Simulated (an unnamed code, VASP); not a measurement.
# RbAl2 in VASP and in the unnamed code

```
CELL_PARAMETERS angstrom
5.64736 0.00000 0.00000
-2.82368 4.89076 0.00000
0.00000 0.00000 7.86655
ATOMIC_POSITIONS crystal
Rb 0.50000 0.50000 0.16670
Rb 0.00000 0.50000 0.83337
Rb 0.50000 0.00000 0.50003
Al 0.83820 0.16180 0.16670
Al 0.67640 0.83820 0.83337
Al 0.83820 0.67640 0.50003
Al 0.16180 0.83820 0.16670
Al 0.32360 0.16180 0.83337
Al 0.16180 0.32360 0.50003
```

Alike in both runs: task single point; functional r2SCAN; k mesh 5 × 5 × 4; occupations fermi-dirac, width 0.0106 eV; no spin polarisation.

|  | VASP | unnamed code |
| --- | --- | --- |
| version | VASP 6.6.1 | unnamed code |
| potentials or method | VASP PAW PBE potentials, release 64 (Rb_sv, Al) | PAW plane waves |
| plane-wave cutoff (eV) | 550 | 500 |
| valence electrons in the cell | 45 | 45 |

```csv
,VASP,unnamed code,unnamed code less VASP
pressure (GPa),8.8,8.7,0.00
"traceless stress, the component that is largest in VASP (GPa)",4.27,4.29,+0.023
rms of the force components (eV/Å),0.270,0.267,-0.0031
```

VASP's potentials were made for PBE, not for r2SCAN. Atom by atom the forces differ by 0.003 eV/Å (rms over components). With one functional, cell and mesh, what is left measures potentials, basis and numerics. The unnamed code's warnings: structure snapped to symmetry.
